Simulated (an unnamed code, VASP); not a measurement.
**Al3GaAs4 in VASP and in the unnamed code**

The input INCAR:

```
ALGO     = Normal         # electronic algorithm
EDIFF    = 1E-6           # SCF threshold, eV
EDIFFG   = -0.05          # ionic threshold
ENCUT    = 600            # plane-wave cutoff, eV
GGA      = PE             # functional
IBRION   = 2              # ionic algorithm
ISIF     = 3              # what is computed and relaxed
ISMEAR   = 0              # smearing method
LASPH    = T              # aspherical terms in the spheres
LCHARG   = F              # write CHGCAR
LREAL    = F              # projectors in reciprocal space
LWAVE    = F              # write WAVECAR
NELM     = 80             # most SCF steps
NSW      = 100            # ionic steps
PREC     = Accurate       # precision mode
SIGMA    = 0.1            # smearing width, eV
```

File KPOINTS:

```
k-points
0
Gamma
  4 4 4
```

The input POSCAR:

```
Al3GaAs4
1.0
    5.2805815186      0.0000000000      0.0000000000
    0.0000000000      5.2805815186      0.0000000000
    0.0000000000      0.0000000000      5.2805815186
Al Ga As
3 1 4
Direct
    0.5000000000      0.5000000000      0.0000000000
    0.5000000000      0.0000000000      0.5000000000
    0.0000000000      0.5000000000      0.5000000000
    0.0000000000      0.0000000000      0.0000000000
    0.7441634300      0.7441634300      0.2558365700
    0.7441634300      0.2558365700      0.7441634300
    0.2558365700      0.7441634300      0.7441634300
    0.2558365700      0.2558365700      0.2558365700
```

Input for the unnamed code:

```yaml
crystal:
  lattice:
    - [5.2805815186, 0.0, 0.0]
    - [0.0, 5.2805815186, 0.0]
    - [0.0, 0.0, 5.2805815186]
  atoms:
    - { symbol: Al, position: [0.5, 0.5, 0.0] }
    - { symbol: Al, position: [0.5, 0.0, 0.5] }
    - { symbol: Al, position: [0.0, 0.5, 0.5] }
    - { symbol: Ga, position: [0.0, 0.0, 0.0] }
    - { symbol: As, position: [0.74416343, 0.74416343, 0.25583657] }
    - { symbol: As, position: [0.74416343, 0.25583657, 0.74416343] }
    - { symbol: As, position: [0.25583657, 0.74416343, 0.74416343] }
    - { symbol: As, position: [0.25583657, 0.25583657, 0.25583657] }
basis:
  ecutwfc: 420
kpoints:
  mp_grid: { grid: [4, 4, 4] }
hamiltonian:
  xc: pbe
scf:
  occupations: { method: gaussian, width: 0.1 }
output:
  forces: true
  stress: true
  eigenvalues: true
relax:
  adjacent_minimum: "off"
  f_tol: 0.05
  max_steps: 80
  cell: { stress_tol: 0.5 }
```

Alike in both runs: task relaxation of cell and atoms; functional PBE; k mesh 4 × 4 × 4; occupations gaussian, width 0.1 eV; no spin polarisation.

|  | VASP | unnamed code |
| --- | --- | --- |
| version | VASP 6.6.1 | unnamed code |
| potentials or method | VASP PAW PBE potentials, release 64 (Al, Ga_d, As), cutoff 600 eV | scalar-relativistic, plane waves, PAW |
| valence electrons in the cell | 42 | 82 |

VASP gave:

| Quantity | Value |
| --- | --- |
| gap on the k mesh at the Fermi level, each at its own relaxed structure (eV) | 1.03 |
| relaxed volume (Å³/atom) | 23.52 |
| relaxed cell length with the largest relative difference (Å) | 5.730 |

Task: Which values does the unnamed code return?

Result: gap on the k mesh at the Fermi level, each at its own relaxed structure (eV): 1.04; relaxed volume (Å³/atom): 23.53; relaxed cell length with the largest relative difference (Å): 5.731.

VASP's potentials hold 42 valence electrons a cell and the unnamed code's 82, so a difference there can come from the potentials and not from the codes.

Noted on VASP's run: the volume moved by over 15 %.

Cost of the runs:

- unnamed code: 26 s of wall time on 4 threads of an Intel Xeon at 2.7 GHz, started by `dft run input.yaml --threads 4 --pin off --max-ram 12288MiB --backend cpu --events-out ev --progress --plain --runs-dir out`.

Each time is that of a single run on a host shared with other jobs, which can slow it. The unnamed code's time covers its whole relaxation, of 7 steps. The unnamed code was a development build. These times show the scale of the cost.
